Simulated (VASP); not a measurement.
**NaGeH5: single point with PBEsol**

Crystal: NaGeH5.

```
Na Ge H
1.0
    -1.97752    4.59022    5.85900
     1.96446   -1.42593    3.23528
     2.00398    1.43852   -3.24201
Na Ge H
1 1 5
Cartesian
  0.4634 1.0167 5.8091
  -0.9724 0.1260 -0.3573
  0.1173 3.5895 4.9804
  2.1089 1.3029 0.1195
  -0.0868 -0.3731 0.7869
  -0.0558 3.7693 7.6160
  0.4817 2.9404 1.4667
```

```
Program             : VASP 6.6.1
Task                : single point
Functional          : PBEsol
Potentials or basis : VASP PAW PBE potentials, release 64 (Na_pv, Ge_d, H)
Cutoff              : 520 eV
k mesh              : 6 × 6 × 6
Occupations         : fermi-dirac, width 0.05 eV
Spin                : no spin polarisation
```

- Pressure: -0.2 GPa
- Largest force: 0.030 eV/Å
- Band gap on the k mesh: 2.99 eV (least direct gap 3.17 eV)

Forces in eV/Å, atoms in the order of the input:
```
Na   0.000  0.000  0.000
Ge   0.005 -0.001  0.000
H    0.014  0.019  0.009
H    0.014 -0.020 -0.008
H   -0.017  0.010 -0.023
H   -0.016 -0.008  0.020
H    0.001 -0.001  0.000
```

Levels at points of the mesh, in eV from the valence-band top:
```
           k point  band 9  band 10  band 11  band 12  band 13  band 14  band 15  band 16  band 17  band 18
(0.00, 0.00, 0.00)  -10.53    -4.21    -2.74    -1.68    -1.24     4.27     4.90     5.77     6.18     7.73
(0.50, 0.00, 0.00)  -10.51    -4.58    -2.51    -1.68    -0.60     3.77     4.50     4.92     6.70     7.76
(0.00, 0.50, 0.00)   -9.34    -5.25    -3.52    -2.97    -0.18     2.99     3.36     3.49     7.29     8.17
(0.50, 0.50, 0.00)   -9.33    -5.22    -3.63    -2.96    -0.46     3.06     4.32     5.20     5.48     6.71
(0.00, 0.00, 0.50)   -9.36    -5.25    -3.65    -2.85    -0.49     3.12     4.10     5.48     5.64     6.68
(0.50, 0.00, 0.50)   -9.37    -5.28    -3.53    -2.88    -0.21     3.04     3.37     3.48     7.65     8.12
(0.00, 0.50, 0.50)   -9.26    -5.62    -3.86    -3.09     0.00     3.22     4.20     6.35     6.42     7.03
(0.50, 0.50, 0.50)   -9.27    -5.63    -3.68    -3.13    -0.34     3.58     4.38     5.06     6.65     6.86
```

Run time: 97 s on 1 thread of Intel(R) Xeon(R) 6975P-C (Granite Rapids) (shared host), peak memory 0.36 GiB.

Caveat: the PAW data sets were made with another functional, which shifts forces and pressure a little. A k mesh can miss the band edges.
